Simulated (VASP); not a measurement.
# VInP2Se6 (C2) in VASP: single point with PBE

Aim: the single point of VInP2Se6 with PBE.

All numbers are computed with VASP 6.6.1; they aren't measurements. Logs are shortened: lines on timing, memory, paths and dates and some standing lists are left out, and cuts for length are marked.

### 1 The cell of the first run

Symmetry: C2, No. 5, monoclinic system. The conventional cell has a = 6.379 Å, b = 11.088 Å, c = 7.025 Å, α = 90.00°, β = 106.82°, γ = 90.00°. V (site symmetry 2) has 6 Se at 2.59 to 2.61 Å within 3.4 Å. Within 3.0 Å of Se (site symmetry 1) lie 1 P at 2.17 Å and 1 V at 2.61 Å and 1 In at 2.92 Å. Se (site symmetry 1) has 1 P at 2.21 Å and 1 V at 2.59 Å and 1 In at 2.92 Å within 3.0 Å. Within 3.0 Å of Se (site symmetry 1) lie 1 P at 2.26 Å and 1 V at 2.60 Å and 1 In at 2.84 Å. Within 3.9 Å of In (site symmetry 2) lie 6 Se at 2.84 to 2.92 Å and 3 V at 3.64 to 3.78 Å and 6 P at 3.84 to 3.86 Å. Within 2.9 Å of P (site symmetry 1) lie 3 Se at 2.17 to 2.26 Å and 1 P at 2.21 Å.

### 2 Single point, PBE

File INCAR:

```
ALGO = Normal
EDIFF = 1E-7
ENCUT = 520
GGA = PE
ISIF = 2
ISMEAR = 0
LASPH = T
LCHARG = F
LREAL = F
LWAVE = F
NBANDS = 47
NELM = 60
PREC = Accurate
SIGMA = 0.0733
```

File KPOINTS:

```
k-points
0
Gamma
  5 5 4
```

File POSCAR:

```
VInP2Se6
1.0
    6.3790040000      0.0000000000      0.0000000000
    3.1895020000     -5.5439850000      0.0000000000
    2.0327810000      0.0000000000     -6.7244210000
V Se In P
1 6 1 2
Direct
    0.3270000000      0.3460000000      0.0000000000
    0.3872000000      0.6594000000      0.7402000000
    0.9534000000      0.6594000000      0.2598000000
    0.7231000000      0.0476000000      0.7484000000
    0.2293000000      0.0476000000      0.2516000000
    0.5641000000      0.3214000000      0.2547000000
    0.1145000000      0.3214000000      0.7453000000
    0.6680000000      0.6640000000      0.0000000000
    0.0511000000      0.0000000000      0.8354000000
    0.9489000000      0.0000000000      0.1646000000
```

Potentials or basis: VASP PAW PBE potentials, release 64 (V_sv, Se, In_d, P).

Run with:

```sh
> cat potpaw_PBE.64/V_sv/POTCAR potpaw_PBE.64/Se/POTCAR potpaw_PBE.64/In_d/POTCAR potpaw_PBE.64/P/POTCAR > POTCAR
> mpirun -np 1 vasp_std > vasp.out
```

OUTCAR:

```text
EDIFF = 1E-7
   ENCUT = 520
   GGA = PE
   ISIF = 2
   ISMEAR = 0
   LASPH = T
   LREAL = F
   NELM = 60
   PREC = Accurate

 ion  position               nearest neighbor table
   1  0.327  0.346  0.000-   5 2.59   4 2.59   7 2.60   6 2.60   3 2.61   2 2.61
   2  0.387  0.659  0.740-   9 2.17   1 2.61   8 2.92
   3  0.953  0.659  0.260-  10 2.17   1 2.61   8 2.92
   4  0.723  0.048  0.748-   9 2.21   1 2.59   8 2.92
   5  0.229  0.048  0.252-  10 2.21   1 2.59   8 2.92
   6  0.564  0.321  0.255-  10 2.26   1 2.60   8 2.84
   7  0.114  0.321  0.745-   9 2.26   1 2.60   8 2.84
   8  0.668  0.664  0.000-   6 2.84   7 2.84   2 2.92   3 2.92   5 2.92   4 2.92
   9  0.051  0.000  0.835-   2 2.17   4 2.21  10 2.21   7 2.26
  10  0.949  0.000  0.165-   3 2.17   5 2.21   9 2.21   6 2.26

  LATTYP: Found a base centered monoclinic cell.
 ALAT       =     6.3790040000
 B/A-ratio  =     1.7381976873
 C/A-ratio  =     1.1012625333
 COS(beta)  =    -0.2893655691

  Lattice vectors:

 A1 = (  -3.1895020000,  -5.5439850000,   0.0000000000)
 A2 = (  -3.1895020000,   5.5439850000,   0.0000000000)
 A3 = (   2.0327810000,   0.0000000000,  -6.7244210000)

Analysis of symmetry for initial positions (statically):
=====================================================================
 Subroutine PRICEL returns:
 Original cell was already a primitive cell.

 Routine SETGRP: Setting up the symmetry group for a
 base centered monoclinic supercell.

 Subroutine GETGRP returns: Found  2 space group operations
 (whereof  2 operations were pure point group operations)
 out of a pool of  4 trial point group operations.

The static configuration has the point symmetry C_2 .

Analysis of symmetry for dynamics (positions and initial velocities):
=====================================================================
 Subroutine PRICEL returns:
 Original cell was already a primitive cell.

 Routine SETGRP: Setting up the symmetry group for a
 base centered monoclinic supercell.

 Subroutine GETGRP returns: Found  2 space group operations
 (whereof  2 operations were pure point group operations)
 out of a pool of  4 trial point group operations.

The dynamic configuration has the point symmetry C_2 .

 Subroutine INISYM returns: Found  2 space group operations
 (whereof  2 operations are pure point group operations),
 and found     1 'primitive' translations

----------------------------------------------------------------------------------------

                                     Primitive cell

  volume of cell :     237.8098

  direct lattice vectors                    reciprocal lattice vectors
     6.379004000  0.000000000  0.000000000     0.156764285  0.090187834  0.047389576
     3.189502000 -5.543985000  0.000000000     0.000000000 -0.180375668  0.000000000
     2.032781000  0.000000000 -6.724421000     0.000000000  0.000000000 -0.148711688

  length of vectors
     6.379004000  6.395990360  7.024958105     0.186961649  0.180375668  0.148711688

  position of ions in fractional coordinates (direct lattice)
     0.327000000  0.346000000  0.000000000
     0.387200000  0.659400000  0.740200000
     0.953400000  0.659400000  0.259800000
     0.723100000  0.047600000  0.748400000
     0.229300000  0.047600000  0.251600000
     0.564100000  0.321400000  0.254700000
     0.114500000  0.321400000  0.745300000
     0.668000000  0.664000000  0.000000000
     0.051100000  0.000000000  0.835400000
     0.948900000  0.000000000  0.164600000

  ion indices of the primitive-cell ions
   primitive index   ion index
                 1           1
                 2           2
                 3           3
                 4           4
                 5           5
                 6           6
                 7           7
                 8           8
                 9           9
                10          10

----------------------------------------------------------------------------------------

 KPOINTS: k-points

Automatic generation of k-mesh.
 Grid dimensions read from file:
 generate k-points for:    5    5    4

 Generating k-lattice:

  Cartesian coordinates                     Fractional coordinates (reciprocal lattice)
     0.031352857  0.018037567  0.009477915     0.200000000  0.000000000  0.000000000
     0.000000000 -0.036075134  0.000000000     0.000000000  0.200000000  0.000000000
     0.000000000  0.000000000 -0.037177922     0.000000000  0.000000000  0.250000000

  Length of vectors
     0.037392330  0.036075134  0.037177922

  Shift w.r.t. Gamma in fractional coordinates (k-lattice)
     0.000000000  0.000000000  0.000000000

 Subroutine IBZKPT returns following result:
 ===========================================

 Found     33 irreducible k-points:

 Following reciprocal coordinates:
            Coordinates               Weight
  0.000000  0.000000  0.000000      1.000000
  0.200000  0.000000  0.000000      4.000000
  0.400000  0.000000  0.000000      4.000000
  0.000000  0.200000  0.000000      2.000000
  0.400000  0.200000  0.000000      2.000000
 -0.400000  0.200000 -0.000000      4.000000
[... 16 lines left out ...]
  0.400000 -0.400000  0.250000      4.000000
 -0.400000 -0.200000  0.250000      2.000000
 [... further k-points ...]
   k-points           NKPTS =     33   k-points in BZ     NKDIM =     33   number of bands    NBANDS=     47
   number of dos      NEDOS =    301   number of ions     NIONS =     10
   total plane-waves  NPLWV = 124416
   dimension x,y,z NGX =    48 NGY =   48 NGZ =   54
   dimension x,y,z NGXF=    96 NGYF=   96 NGZF=  108
   ions per type =               1   6   1   2
   NGX,Y,Z   is equivalent  to a cutoff of  12.51, 12.48, 12.78 a.u.
   NGXF,Y,Z  is equivalent  to a cutoff of  25.02, 24.95, 25.56 a.u.
 SYSTEM =  unknown system
   PREC   = accura    normal or accurate (medium, high low for compatibility)
   ISTART =      0    job   : 0-new  1-cont  2-samecut
   ICHARG =      2    charge: 1-file 2-atom 10-const
   ISPIN  =      1    spin polarized calculation?
   LNONCOLLINEAR =      F non collinear calculations
   LSORBIT =      F    spin-orbit coupling
   LASPH  =      T    aspherical Exc in radial PAW
   ENCUT  =  520.0 eV  38.22 Ry    6.18 a.u.  11.86 11.89 13.06*2*pi/ulx,y,z
   NELM   =     60;   NELMIN=  2; NELMDL= -5     # of ELM steps
   EDIFF  = 0.1E-06   stopping-criterion for ELM
   LREAL  =      F    real-space projection
   EDIFFG = 0.1E-05   stopping-criterion for IOM
   NSW    =      0    number of steps for IOM
   IBRION =     -1    ionic relax: 0-MD 1-quasi-New 2-CG
   NFREE  =      0    steps in history (QN), initial steepest desc. (CG)
   ISIF   =      2    stress and relaxation
   ISYM   =      2    0-nonsym 1-usesym 2-fastsym
   POTIM  = 0.5000    time-step for ionic-motion
   TEBEG  =    0.0;   TEEND  =   0.0 temperature during run
   PSTRESS=    0.0 pullay stress
   NELECT =      72.0000    total number of electrons
   NUPDOWN=      -1.0000    fix difference up-down
   EMIN   =  10.00;   EMAX   =-10.00  energy-range for DOS
   EFERMI =   0.00;   METHOD = LEGACY
   ISMEAR =     0;   SIGMA  =   0.07  broadening in eV -4-tet -1-fermi 0-gaus
   EFERMI_NEDOS =   21; number of points for ismear=-14 and -15
   IALGO  =     38    algorithm
   IMIX   =      4    mixing-type and parameters
     AMIX     =   0.40;   BMIX     =  1.00
     AMIX_MAG =   1.60;   BMIX_MAG =  1.00
  volume/ion in A,a.u.               =      23.78       160.48
  Fermi-wavevector in a.u.,A,eV,Ry     =   1.099282  2.077341 16.441560  1.208421
  Thomas-Fermi vector in A             =   2.235674
   LORBIT       =      0    0 simple, 1 ext, 2 COOP (PROOUT), +10 PAW based schemes
   GGA     = PE    functional components
   LHFCALC =     F    Hartree Fock is set to
   AEXX    =    0.0000 exact exchange contribution
   IVDW    =     0    specifies the selected vdW correction
   LEPSILON=     F    determine dielectric tensor
   LRPA    =     F    only Hartree local field effects (RPA)
 non-spin polarized calculation
 Gauss-broadening in eV      SIGMA  =   0.07
  energy-cutoff  :      520.00
  volume of cell :      237.81
 maximum number of plane-waves:      6422
   NGX = 23   NGY = 23   NGZ = 27

 number of electron      72.0000010 magnetization

 Free energy of the ion-electron system (eV)
  ---------------------------------------------------
  ext. energy  EPLUGINS =         0.00000000
  ---------------------------------------------------
  free energy    TOTEN  =       -45.15944768 eV

  energy without entropy =      -45.12402696  energy(sigma->0) =      -45.14173732

 E-fermi :   5.2035     XC(G=0):  -9.3724

 val. band max:        5.2011574679   @ k =   0.2000  -0.4000   0.2500
 cond. band min:       5.2090493807   @ k =  -0.4000   0.2000   0.5000
 fundamental gap:      0.0078919128
 Fermi energy:         5.2035327689

 k-point     1 :       0.0000    0.0000    0.0000
  band No.  band energies     occupation
      1     -59.3601      2.00000
      2     -33.2441      2.00000
      3     -33.2231      2.00000
      4     -33.2182      2.00000
      5     -11.5578      2.00000
      6     -10.3473      2.00000
[... 39 lines left out ...]
     46       7.5212      0.00000
     47       8.1832      0.00000

 k-point     2 :       0.2000    0.0000    0.0000
  band No.  band energies     occupation
      1     -59.3601      2.00000
      2     -33.2441      2.00000
      3     -33.2231      2.00000
      4     -33.2182      2.00000
      5     -11.4913      2.00000
      6     -10.3443      2.00000
[... 39 lines left out ...]
     46       7.8854      0.00000
     47       8.2481      0.00000

 k-point     3 :       0.4000    0.0000    0.0000
  band No.  band energies     occupation
      1     -59.3601      2.00000
      2     -33.2441      2.00000
      3     -33.2231      2.00000
      4     -33.2182      2.00000
      5     -11.3682      2.00000
      6     -10.3354      2.00000
[... 1039 lines left out ...]
     46       8.0634      0.00000
     47       8.4416      0.00000

 k-point    24 :      -0.4000   -0.2000    0.2500
  band No.  band energies     occupation
      1     -59.3601      2.00000
      2     -33.2441      2.00000
      3     -33.2231      2.00000
      4     -33.2182      2.00000
      5     -11.3496      2.00000
      6     -10.4066      2.00000
[... 39 lines left out ...]
     46       8.0811      0.00000
     47       8.4993      0.00000

 [... further k-points ...]

------------------------ aborting loop because EDIFF is reached ----------------------------------------

  FORCE on cell =-STRESS in cart. coord.  units (eV):
  Direction    XX          YY          ZZ          XY          YZ          ZX
  --------------------------------------------------------------------------------------
  -------------------------------------------------------------------------------------
  Total        6.8583202      7.5888053     -1.4520621      0.0000000      0.0000000     -0.0126951
  in kB       46.2060160     51.1274549     -9.7828626      0.0000000      0.0000000     -0.0855298
  external PRESSURE =      29.1835361 kB  Pullay stress =       0.0000000 kB

 VOLUME and BASIS-vectors are now :
 -----------------------------------------------------------------------------
  energy-cutoff  :      520.00
  volume of cell :      237.81
      direct lattice vectors                 reciprocal lattice vectors
     6.379004000  0.000000000  0.000000000     0.156764285  0.090187834  0.047389576
     3.189502000 -5.543985000  0.000000000     0.000000000 -0.180375668  0.000000000
     2.032781000  0.000000000 -6.724421000     0.000000000  0.000000000 -0.148711688

 POSITION                                       TOTAL-FORCE (eV/Angst)
 -----------------------------------------------------------------------------------
      3.18950     -1.91822      0.00000        -0.000000      0.240087      0.000000
      6.07777     -3.65570     -4.97742         0.322699      1.066109     -0.124499
      8.71302     -3.65570     -1.74700        -0.322699      1.066109      0.124499
      6.28581     -0.26389     -5.03256        -0.813372     -0.243058     -0.310636
      2.12597     -0.26389     -1.69186         0.813372     -0.243058      0.310636
      5.14125     -1.78184     -1.71271        -0.463747     -0.216902      0.381657
      3.27053     -1.78184     -5.01171         0.463747     -0.216902     -0.381657
      6.37900     -3.68121      0.00000        -0.000000     -0.150677      0.000000
      2.02415      0.00000     -5.61758         0.024999     -0.650854     -0.301578
      6.38763      0.00000     -1.10684        -0.024999     -0.650854      0.301578
 -----------------------------------------------------------------------------------
    total drift:                                0.000000      0.000814      0.000000

  FREE ENERGIE OF THE ION-ELECTRON SYSTEM (eV)
  ---------------------------------------------------
  free  energy   TOTEN  =       -45.1594476838 eV

  energy  without entropy=      -45.1240269611  energy(sigma->0) =      -45.14173732
```

Wall time 6 min (1 thread of AMD EPYC 7R13 (Zen 3), shared host); peak memory 0.54 GiB.

What came out:

```yaml
Free_energy: -45.1594 eV
Pressure: 2.9 GPa
Largest_force: 1.121 eV/Å
Band_gap_on_the_k_mesh: zero (bands 36 and 37 overlap by 0.10 eV)
```

Forces in eV/Å, atoms in the order of the input:
```
V    0.000  0.240  0.000
Se   0.323  1.066 -0.124
Se  -0.323  1.066  0.124
Se  -0.813 -0.243 -0.311
Se   0.813 -0.243  0.311
Se  -0.464 -0.217  0.382
Se   0.464 -0.217 -0.382
In   0.000 -0.151  0.000
P    0.025 -0.651 -0.302
P   -0.025 -0.651  0.302
```

Levels at points of the mesh, in eV from the Fermi level:
```csv
k point,band 32,band 33,band 34,band 35,band 36,band 37,band 38,band 39,band 40,band 41
"(0.00, 0.00, 0.00)",-2.38,-2.24,-2.12,-0.94,0.06,0.07,0.32,0.73,1.28,1.56
"(0.00, 0.00, 0.50)",-2.34,-2.22,-2.13,-0.90,0.02,0.11,0.49,0.90,1.28,1.59
```

Caveat: spin-orbit coupling is left out, which moves the levels of the heavy elements; this functional lacks dispersion, which binds the layers, so the pressure and a relaxed spacing across them are unreliable; the run has no spin polarisation; forces of over 1 eV/Å act on the atoms, so gaps and moduli don't describe the material at rest.
